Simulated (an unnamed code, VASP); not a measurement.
**Two plane-wave programs on BAs**

The input INCAR:

```
SYSTEM = BAs
ALGO = Normal
EDIFF = 1E-6
ENCUT = 520
GGA = PE
ISIF = 2
ISMEAR = -1
LASPH = .True.
LCHARG = .False.
LREAL = .False.
LWAVE = .False.
NBANDS = 11
NELM = 60
PREC = Accurate
SIGMA = 0.02
```

Contents of KPOINTS:

```
k-points
0
Gamma
  10 10 10
  0 0 0
```

POSCAR

```
BAs
1.0
    0.0584434452      2.3785550211      2.3785550211
    2.3785550211      0.0584434452      2.3785550211
    2.3785550211      2.3785550211      0.0584434452
B As
1 1
Direct
    0.0011311445      0.0011311445      0.0011311445
    0.2488688555      0.2488688555      0.2488688555
```

Input for the unnamed code:

```yaml
crystal:
  lattice:
    - [0.0584434452, 2.3785550211, 2.3785550211]
    - [2.3785550211, 0.0584434452, 2.3785550211]
    - [2.3785550211, 2.3785550211, 0.0584434452]
  atoms:
    - { symbol: B, position: [0.0011311445, 0.0011311445, 0.0011311445] }
    - { symbol: As, position: [0.2488688555, 0.2488688555, 0.2488688555] }
kpoints:
  mp_grid: { grid: [10, 10, 10] }
  band_path:
    path:
      - [0.0, 0.0, 0.0]
      - [-0.5, -0.5, 0.0]
      - [-0.375, -0.375, 0.25]
      - [-0.375, 0.0, 0.375]
      - [0.0, 0.0, 0.5]
      - [-0.5, -0.25, 0.25]
      - [-0.002604, 0.416667, 0.416667]
    npoints: 1
hamiltonian:
  xc: pbe
scf:
  occupations: { method: fermi_dirac, width: 0.02 }
  n_extra_bands: 4
output:
  forces: true
  stress: true
  eigenvalues: true
  write_density: true
  write_potential: true
  elf: true
  volumetric_format: npy
```

Change from the starting cell: epitaxial_111 strain -3.0%.

Alike in both runs: task single point; functional PBE; k mesh 10 × 10 × 10; occupations fermi-dirac, width 0.02 eV; no spin polarisation.

```csv
,VASP,unnamed code
version,VASP 6.6.1,unnamed code
potentials or method,"VASP PAW PBE potentials, release 64 (B, As)","plane waves, PAW"
plane-wave cutoff (eV),520,420
valence electrons in the cell,8,18
```

The unnamed code gave:

| Quantity | Value |
| --- | --- |
| gap on the k mesh at the Fermi level (eV) | 0.96 |
| pressure (GPa) | 10.8 |
| traceless stress, the component that is largest in VASP (GPa) | -4.18 |
| rms of the force components (eV/Å) | 0.020 |

Q: Which values does VASP return?

A: gap on the k mesh at the Fermi level (eV): 0.95; pressure (GPa): 11.6; traceless stress, the component that is largest in VASP (GPa): -4.21; rms of the force components (eV/Å): 0.026.

Atom by atom the forces differ by 0.007 eV/Å (rms over components). VASP's potentials hold 8 valence electrons a cell and the unnamed code's 18, so a difference there can come from the potentials and not from the codes.

Time and hardware:

|  | unnamed code | VASP |
| --- | --- | --- |
| wall time | 2.1 s | not given |
| run on | 2 threads | 1 core |
| processor | AMD EPYC 7R13 (Zen 3) | Intel Xeon 8259CL |
| launch command | `dft run input.yaml --threads 2 --pin off --max-ram 29491MiB --backend cpu --events-out ev --progress --plain --runs-dir out` | `mpirun -np 1 vasp_std > vasp.out` |

Each run was timed once on a shared host, so it is rough. A time includes anything else that the run computed. The unnamed code was a development build.
